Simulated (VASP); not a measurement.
# Li (Fd-3m) in VASP: further runs

The runs below take Li through single point, relaxation of cell and atoms, with LDA.

Program: VASP 6.6.1. These are calculated values, not measurements. Logs are shortened: lines on timing, memory, paths and dates and some standing lists are left out, and cuts for length are marked.

**1. The cell of the first run**

The structure is cubic, space group Fd-3m (No. 227). The conventional cell has a = 3.844 Å, b = 3.844 Å, c = 3.844 Å, α = 90.00°, β = 90.00°, γ = 90.00°. Li (site symmetry -43m) has 4 Li at 1.66 Å within 2.2 Å.

This isn't the form of Li at room conditions, which is bcc.

**2. Single point, LDA**

File INCAR:

```
SYSTEM = Li
ALGO = Normal
EDIFF = 1E-6
ENCUT = 750
GGA_COMPAT = .False.
ISIF = 2
ISMEAR = -1
LASPH = .True.
LCHARG = .True.
LELF = .True.
LREAL = .False.
LVHAR = .True.
LWAVE = .False.
NBANDS = 10
NELM = 120
PREC = Accurate
SIGMA = 0.1
```

File KPOINTS:

```
k-points
0
Gamma
  15 15 15
  0 0 0
```

File POSCAR:

```
Li
1.0
    0.0000000000      1.9219411790      1.9219411790
    1.9219411790      0.0000000000      1.9219411790
    1.9219411790      1.9219411790      0.0000000000
Li
2
Direct
   -0.1250000000     -0.1250000000     -0.1250000000
    0.1250000000      0.1250000000      0.1250000000
```

Potentials or basis: VASP PAW LDA potentials, release 64 (Li_sv).

On the command line:

```bash
> cat potpaw_LDA.64/Li_sv/POTCAR > POTCAR
> mpirun -np 1 vasp_std > vasp.out
```

OUTCAR:

```text
SYSTEM = Li
   EDIFF = 1E-6
   ENCUT = 750
   ISIF = 2
   ISMEAR = -1
   LASPH = .True.
   LREAL = .False.
   NELM = 120
   PREC = Accurate

 ion  position               nearest neighbor table
   1  0.875  0.875  0.875-   2 1.66   2 1.66   2 1.66   2 1.66
   2  0.125  0.125  0.125-   1 1.66   1 1.66   1 1.66   1 1.66

  LATTYP: Found a face centered cubic cell.
 ALAT       =     3.8438823580

  Lattice vectors:

 A1 = (   0.0000000000,   1.9219411790,   1.9219411790)
 A2 = (   1.9219411790,   0.0000000000,   1.9219411790)
 A3 = (   1.9219411790,   1.9219411790,   0.0000000000)

Analysis of symmetry for initial positions (statically):
=====================================================================
 Subroutine PRICEL returns:
 Original cell was already a primitive cell.

 Routine SETGRP: Setting up the symmetry group for a
 face centered cubic supercell.

 Subroutine GETGRP returns: Found 48 space group operations
 (whereof 12 operations were pure point group operations)
 out of a pool of 48 trial point group operations.

The static configuration has the point symmetry D_3d.
 The point group associated with its full space group is O_h .

Analysis of symmetry for dynamics (positions and initial velocities):
=====================================================================
 Subroutine PRICEL returns:
 Original cell was already a primitive cell.

 Routine SETGRP: Setting up the symmetry group for a
 face centered cubic supercell.

 Subroutine GETGRP returns: Found 48 space group operations
 (whereof 12 operations were pure point group operations)
 out of a pool of 48 trial point group operations.

The dynamic configuration has the point symmetry D_3d.
 The point group associated with its full space group is O_h .

 Subroutine INISYM returns: Found 48 space group operations
 (whereof 12 operations are pure point group operations),
 and found     1 'primitive' translations

----------------------------------------------------------------------------------------

                                     Primitive cell

  volume of cell :      14.1988

  direct lattice vectors                    reciprocal lattice vectors
     0.000000000  1.921941179  1.921941179    -0.260153643  0.260153643  0.260153643
     1.921941179  0.000000000  1.921941179     0.260153643 -0.260153643  0.260153643
     1.921941179  1.921941179  0.000000000     0.260153643  0.260153643 -0.260153643

  length of vectors
     2.718035281  2.718035281  2.718035281     0.450599328  0.450599328  0.450599328

  position of ions in fractional coordinates (direct lattice)
     0.875000000  0.875000000  0.875000000
     0.125000000  0.125000000  0.125000000

  ion indices of the primitive-cell ions
   primitive index   ion index
                 1           1
                 2           2

----------------------------------------------------------------------------------------

 KPOINTS: k-points

Automatic generation of k-mesh.
 Grid dimensions read from file:
 generate k-points for:   15   15   15

 Generating k-lattice:

  Cartesian coordinates                     Fractional coordinates (reciprocal lattice)
    -0.017343576  0.017343576  0.017343576     0.066666667  0.000000000  0.000000000
     0.017343576 -0.017343576  0.017343576     0.000000000  0.066666667  0.000000000
     0.017343576  0.017343576 -0.017343576     0.000000000  0.000000000  0.066666667

  Length of vectors
     0.030039955  0.030039955  0.030039955

  Shift w.r.t. Gamma in fractional coordinates (k-lattice)
     0.000000000  0.000000000  0.000000000

 Subroutine IBZKPT returns following result:
 ===========================================

 Found    120 irreducible k-points:

 Following reciprocal coordinates:
            Coordinates               Weight
  0.000000  0.000000  0.000000      1.000000
  0.066667  0.000000  0.000000      8.000000
  0.133333  0.000000  0.000000      8.000000
  0.200000  0.000000  0.000000      8.000000
  0.266667  0.000000  0.000000      8.000000
  0.333333  0.000000  0.000000      8.000000
[... 16 lines left out ...]
  0.133333  0.133333  0.000000      6.000000
  0.200000  0.133333  0.000000     24.000000
 [... further k-points ...]
   k-points           NKPTS =    120   k-points in BZ     NKDIM =    120   number of bands    NBANDS=     10
   number of dos      NEDOS =    301   number of ions     NIONS =      2
   total plane-waves  NPLWV =  13824
   dimension x,y,z NGX =    24 NGY =   24 NGZ =   24
   dimension x,y,z NGXF=    48 NGYF=   48 NGZF=   48
   ions per type =               2
   NGX,Y,Z   is equivalent  to a cutoff of  14.68, 14.68, 14.68 a.u.
   NGXF,Y,Z  is equivalent  to a cutoff of  29.36, 29.36, 29.36 a.u.
 SYSTEM =  Li
   PREC   = accura    normal or accurate (medium, high low for compatibility)
   ISTART =      0    job   : 0-new  1-cont  2-samecut
   ICHARG =      2    charge: 1-file 2-atom 10-const
   ISPIN  =      1    spin polarized calculation?
   LNONCOLLINEAR =      F non collinear calculations
   LSORBIT =      F    spin-orbit coupling
   LASPH  =      T    aspherical Exc in radial PAW
   ENCUT  =  750.0 eV  55.12 Ry    7.42 a.u.   6.07  6.07  6.07*2*pi/ulx,y,z
   NELM   =    120;   NELMIN=  2; NELMDL= -5     # of ELM steps
   EDIFF  = 0.1E-05   stopping-criterion for ELM
   LREAL  =      F    real-space projection
   EDIFFG = 0.1E-04   stopping-criterion for IOM
   NSW    =      0    number of steps for IOM
   IBRION =     -1    ionic relax: 0-MD 1-quasi-New 2-CG
   NFREE  =      0    steps in history (QN), initial steepest desc. (CG)
   ISIF   =      2    stress and relaxation
   ISYM   =      2    0-nonsym 1-usesym 2-fastsym
   POTIM  = 0.5000    time-step for ionic-motion
   TEBEG  =    0.0;   TEEND  =   0.0 temperature during run
   PSTRESS=    0.0 pullay stress
   NELECT =       6.0000    total number of electrons
   NUPDOWN=      -1.0000    fix difference up-down
   EMIN   =  10.00;   EMAX   =-10.00  energy-range for DOS
   EFERMI =   0.00;   METHOD = LEGACY
   ISMEAR =    -1;   SIGMA  =   0.10  broadening in eV -4-tet -1-fermi 0-gaus
   EFERMI_NEDOS =   21; number of points for ismear=-14 and -15
   IALGO  =     38    algorithm
   IMIX   =      4    mixing-type and parameters
     AMIX     =   0.40;   BMIX     =  1.00
     AMIX_MAG =   1.60;   BMIX_MAG =  1.00
  volume/ion in A,a.u.               =       7.10        47.91
  Fermi-wavevector in a.u.,A,eV,Ry     =   1.228500  2.321528 20.534079  1.509212
  Thomas-Fermi vector in A             =   2.363423
   LORBIT       =      0    0 simple, 1 ext, 2 COOP (PROOUT), +10 PAW based schemes
   GGA     = CA    functional components
   LHFCALC =     F    Hartree Fock is set to
   AEXX    =    0.0000 exact exchange contribution
   IVDW    =     0    specifies the selected vdW correction
   LEPSILON=     F    determine dielectric tensor
   LRPA    =     F    only Hartree local field effects (RPA)
 non-spin polarized calculation
  energy-cutoff  :      750.00
  volume of cell :       14.20
 maximum number of plane-waves:       680
   NGX = 13   NGY = 13   NGZ = 13

 number of electron       6.0000004 magnetization

 Free energy of the ion-electron system (eV)
  ---------------------------------------------------
  ext. energy  EPLUGINS =         0.00000000
  ---------------------------------------------------
  free energy    TOTEN  =        -0.85753986 eV

  energy without entropy =       -0.85525092  energy(sigma->0) =       -0.85639539

 E-fermi :   6.5747     XC(G=0): -10.4377

 val. band max:        6.1679865752   @ k =  -0.4000   0.4667   0.0667
 cond. band min:       6.6692109941   @ k =  -0.4667   0.4667   0.0000
 fundamental gap:      0.5012244188
 Fermi energy:         6.5746675520

 k-point     1 :       0.0000    0.0000    0.0000
  band No.  band energies     occupation
      1     -42.4154      2.00000
      2     -39.9461      2.00000
      3       1.7650      2.00000
      4      19.1304      0.00000
      5      19.1304      0.00000
      6      19.1304      0.00000
      7      21.0004      0.00000
      8      21.0004      0.00000
      9      21.0004      0.00000
     10      31.8145      0.00000

 k-point     2 :       0.0667    0.0000    0.0000
  band No.  band energies     occupation
      1     -42.3934      2.00000
      2     -39.9653      2.00000
      3       1.7948      2.00000
      4      17.5889      0.00000
      5      18.5907      0.00000
      6      18.5907      0.00000
      7      21.6664      0.00000
      8      21.6664      0.00000
      9      22.7211      0.00000
     10      30.1128      0.00000

 k-point     3 :       0.1333    0.0000    0.0000
  band No.  band energies     occupation
      1     -42.3292      2.00000
      2     -40.0213      2.00000
      3       1.8849      2.00000
      4      15.6067      0.00000
      5      17.7564      0.00000
      6      17.7564      0.00000
      7      22.7462      0.00000
      8      22.7462      0.00000
      9      25.2060      0.00000
     10      28.4692      0.00000

 k-point     4 :       0.2000    0.0000    0.0000
  band No.  band energies     occupation
      1     -42.2286      2.00000
      2     -40.1095      2.00000
      3       2.0149      2.00000
      4      13.8431      0.00000
      5      17.0357      0.00000
      6      17.0357      0.00000
      7      23.3195      0.00000
      8      23.3195      0.00000
      9      27.0354      0.00000
     10      27.9229      0.00000

 k-point     5 :       0.2667    0.0000    0.0000
  band No.  band energies     occupation
      1     -42.1015      2.00000
      2     -40.2223      2.00000
      3       2.1649      2.00000
      4      12.3724      0.00000
      5      16.4870      0.00000
      6      16.4870      0.00000
      7      22.9504      0.00000
      8      22.9504      0.00000
      9      26.3297      0.00000
     10      29.8044      0.00000

 k-point     6 :       0.3333    0.0000    0.0000
  band No.  band energies     occupation
      1     -41.9638      2.00000
      2     -40.3461      2.00000
      3       2.3093      2.00000
      4      11.2316      0.00000
      5      16.1095      0.00000
      6      16.1095      0.00000
      7      22.2045      0.00000
      8      22.2045      0.00000
      9      25.8663      0.00000
     10      31.4123      0.00000
[... 183 lines left out ...]
 k-point    21 :      -0.1333    0.0667    0.0000
  band No.  band energies     occupation
      1     -42.2806      2.00000
      2     -40.0638      2.00000
      3       1.9573      2.00000
      4      14.9392      0.00000
      5      16.0725      0.00000
      6      18.5376      0.00000
      7      22.0644      0.00000
      8      24.5267      0.00000
      9      26.0125      0.00000
     10      27.1669      0.00000

 k-point    22 :      -0.0667    0.0667    0.0000
  band No.  band energies     occupation
      1     -42.3572      2.00000
      2     -39.9968      2.00000
      3       1.8475      2.00000
      4      16.7540      0.00000
      5      16.8531      0.00000
      6      19.0512      0.00000
      7      21.3521      0.00000
      8      23.6860      0.00000
      9      23.7700      0.00000
     10      28.2856      0.00000

 k-point    23 :       0.1333    0.1333    0.0000
  band No.  band energies     occupation
      1     -42.2994      2.00000
      2     -40.0474      2.00000
      3       1.9560      2.00000
      4      15.7029      0.00000
      5      15.7029      0.00000
      6      18.8175      0.00000
      7      21.7448      0.00000
      8      24.1182      0.00000
      9      25.2938      0.00000
     10      25.2938      0.00000

 k-point    24 :       0.2000    0.1333    0.0000
  band No.  band energies     occupation
      1     -42.2235      2.00000
      2     -40.1141      2.00000
      3       2.0929      2.00000
      4      14.4876      0.00000
      5      14.9046      0.00000
      6      18.4330      0.00000
      7      22.0561      0.00000
      8      22.8376      0.00000
      9      26.4005      0.00000
     10      27.0596      0.00000

 [... further k-points ...]

------------------------ aborting loop because EDIFF is reached ----------------------------------------

  FORCE on cell =-STRESS in cart. coord.  units (eV):
  Direction    XX          YY          ZZ          XY          YZ          ZX
  --------------------------------------------------------------------------------------
  -------------------------------------------------------------------------------------
  Total        4.8197277      4.8197277      4.8197277     -0.0000000      0.0000000     -0.0000000
  in kB      543.8546110    543.8546110    543.8546110     -0.0000000      0.0000000     -0.0000000
  external PRESSURE =     543.8546110 kB  Pullay stress =       0.0000000 kB

 VOLUME and BASIS-vectors are now :
 -----------------------------------------------------------------------------
  energy-cutoff  :      750.00
  volume of cell :       14.20
      direct lattice vectors                 reciprocal lattice vectors
     0.000000000  1.921941179  1.921941179    -0.260153643  0.260153643  0.260153643
     1.921941179  0.000000000  1.921941179     0.260153643 -0.260153643  0.260153643
     1.921941179  1.921941179  0.000000000     0.260153643  0.260153643 -0.260153643

 POSITION                                       TOTAL-FORCE (eV/Angst)
 -----------------------------------------------------------------------------------
      3.36340      3.36340      3.36340         0.000000      0.000000      0.000000
      0.48049      0.48049      0.48049        -0.000000     -0.000000     -0.000000
 -----------------------------------------------------------------------------------
    total drift:                                0.000000      0.000000      0.000000

  FREE ENERGIE OF THE ION-ELECTRON SYSTEM (eV)
  ---------------------------------------------------
  free  energy   TOTEN  =        -0.8575398625 eV

  energy  without entropy=       -0.8552509171  energy(sigma->0) =       -0.85639539
```

It took 20 s on 1 thread of Intel Xeon 8481C, shared host; peak memory 0.13 GiB.

What came out:

| Property | Result |
| --- | --- |
| Free energy | -0.8575 eV |
| Pressure | 54.4 GPa |

Caveat: atoms lie so close that the PAW spheres overlap strongly, which falsifies energies and pressures; the cell stands under pressure.

**3. Relaxation of cell and atoms, LDA, target pressure 55 GPa, at which the enthalpy is minimised**

This run uses another cell than the first one, of 8.36 Å³/atom.

File INCAR:

```
ALGO = Normal
EDIFF = 1E-7
EDIFFG = -0.005
ENCUT = 750
GGA = CA
GGA_COMPAT = F
IBRION = 2
ISIF = 3
ISMEAR = -1
LASPH = T
LCHARG = F
LREAL = F
LWAVE = F
NELM = 120
NELMIN = 4
NSW = 60
PREC = Accurate
PSTRESS = 550.0
SIGMA = 0.1
```

File KPOINTS:

```
k-points
0
Gamma
  15 15 15
```

File POSCAR:

```
Li
1.0
    0.0000000000      2.0295267805      2.0295267805
    2.0295267805      0.0000000000      2.0295267805
    2.0295267805      2.0295267805      0.0000000000
Li
2
Direct
   -0.1250000000     -0.1250000000     -0.1250000000
    0.1250000000      0.1250000000      0.1250000000
```

Potentials or basis: VASP PAW LDA potentials, release 64 (Li_sv).

On the command line:

```bash
> cat potpaw_LDA.64/Li_sv/POTCAR > POTCAR
> mpirun -np 1 vasp_std > vasp.out
```

OUTCAR:

```text
EDIFF = 1E-7
   EDIFFG = -0.005
   ENCUT = 750
   GGA = CA
   IBRION = 2
   ISIF = 3
   ISMEAR = -1
   LASPH = T
   LREAL = F
   NELM = 120
   NELMIN = 4
   NSW = 60
   PREC = Accurate
   PSTRESS = 550.0

 ion  position               nearest neighbor table
   1  0.875  0.875  0.875-   2 1.76   2 1.76   2 1.76   2 1.76
   2  0.125  0.125  0.125-   1 1.76   1 1.76   1 1.76   1 1.76

  LATTYP: Found a face centered cubic cell.
 ALAT       =     4.0590535610

  Lattice vectors:

 A1 = (   0.0000000000,   2.0295267805,   2.0295267805)
 A2 = (   2.0295267805,   0.0000000000,   2.0295267805)
 A3 = (   2.0295267805,   2.0295267805,   0.0000000000)

Analysis of symmetry for initial positions (statically):
=====================================================================
[... 175 lines left out ...]
  energy without entropy =       -1.55504727  energy(sigma->0) =       -1.55625252

 E-fermi :   5.4310     XC(G=0):  -9.8287

 val. band max:        5.0978584720   @ k =  -0.4000   0.4667   0.0667
 cond. band min:       5.4665989737   @ k =  -0.4667   0.4667   0.0000
 fundamental gap:      0.3687405017
 Fermi energy:         5.4309626853

 k-point     1 :       0.0000    0.0000    0.0000
  band No.  band energies     occupation
      1     -42.9213      2.00000
      2     -41.1870      2.00000
      3       0.5572      2.00000
      4      16.6340      0.00000
      5      16.6340      0.00000
      6      16.6340      0.00000
      7      18.3890      0.00000
[... 305 lines left out ...]
--------------------------------------- Ionic step        3  -------------------------------------------

 number of electron       5.9999998 magnetization

 Free energy of the ion-electron system (eV)
  ---------------------------------------------------
  ext. energy  EPLUGINS =         0.00000000
  ---------------------------------------------------
  free energy    TOTEN  =        -0.85672801 eV

  energy without entropy =       -0.85444102  energy(sigma->0) =       -0.85558452

 E-fermi :   6.5824     XC(G=0): -10.4420

 val. band max:        6.1753208491   @ k =  -0.4000   0.4667   0.0667
 cond. band min:       6.6763539376   @ k =  -0.4667   0.4667   0.0000
 fundamental gap:      0.5010330885
 Fermi energy:         6.5824418821

 k-point     1 :       0.0000    0.0000    0.0000
  band No.  band energies     occupation
      1     -42.4115      2.00000
      2     -39.9367      2.00000
      3       1.7668      2.00000
      4      19.1497      0.00000
      5      19.1497      0.00000
      6      19.1497      0.00000
      7      21.0204      0.00000
[... 263 lines left out ...]
  energy  without entropy=       -0.8544410191  energy(sigma->0) =       -0.85558452

  enthalpy is  TOTEN    =         4.0116892062 eV   P V=        4.8684172181

 reached required accuracy - stopping structural energy minimisation
```

OSZICAR:

```text
N       E                     dE             d eps       ncg     rms          rms(c)
DAV:   1     0.129301518131E+02    0.12930E+02   -0.41012E+03  1680   0.116E+03
DAV:   2    -0.661720614607E+00   -0.13592E+02   -0.13184E+02  2499   0.866E+01
DAV:   3    -0.152570815987E+01   -0.86399E+00   -0.86296E+00  1890   0.325E+01
[... 23 lines left out ...]
DAV:   3    -0.856756416272E+00    0.33316E-03   -0.13479E-03  2758   0.250E-01    0.641E-02
DAV:   4    -0.856727804787E+00    0.28611E-04   -0.66717E-05  2268   0.112E-01    0.202E-02
DAV:   5    -0.856727899148E+00   -0.94360E-07   -0.88761E-06  2233   0.355E-02    0.549E-03
DAV:   6    -0.856728026580E+00   -0.12743E-06   -0.22313E-06  2380   0.153E-02    0.145E-03
DAV:   7    -0.856728011918E+00    0.14661E-07   -0.13074E-07  1148   0.497E-03
   3 F= 0.40116892E+01 E0= 0.40128327E+01  d E =-.170253E+00
```

Run time: 26 s. Hardware: 1 thread of Intel Xeon 8481C, shared host; peak memory 0.14 GiB.

Results:

```
Free energy                                                : -0.8567 eV
Relaxed volume                                             : 7.09 Å³/atom
Relaxed cell                                               : a = 2.717 Å, b = 2.717 Å, c = 2.717 Å, α = 60.00°, β = 60.00°, γ = 60.00°
Space group after relaxing (to 0.1 Å)                      : Fd-3m (No. 227)
Energy change on relaxing (the run minimises the enthalpy) : +350.4 meV/atom
Ionic steps                                                : 3
Pressure after relaxing                                    : 54.9 GPa
```

Step by step:
| step | energy change (eV) | largest force (eV/Å) | pressure (GPa) | volume (Å³) |
| --- | --- | --- | --- | --- |
| 1 | 0.0000 | 0.0000 | 35.35 | 16.72 |
| 2 | 0.6411 | 0.0000 | 53.15 | 14.36 |
| 3 | 0.7007 | 0.0000 | 54.89 | 14.18 |

Final structure:
```
Li
1.0
     0.00000    1.92118    1.92118
     1.92118    0.00000    1.92118
     1.92118    1.92118    0.00000
Li
2
Direct
  0.87500 0.87500 0.87500
  0.12500 0.12500 0.12500
```

Caveat: the cell is relaxed towards a set pressure, so the run minimises the enthalpy, not the energy; the volume moved by over 15 % at a fixed basis, so the end points are rough; atoms lie so close that the PAW spheres overlap strongly, which falsifies energies and pressures.
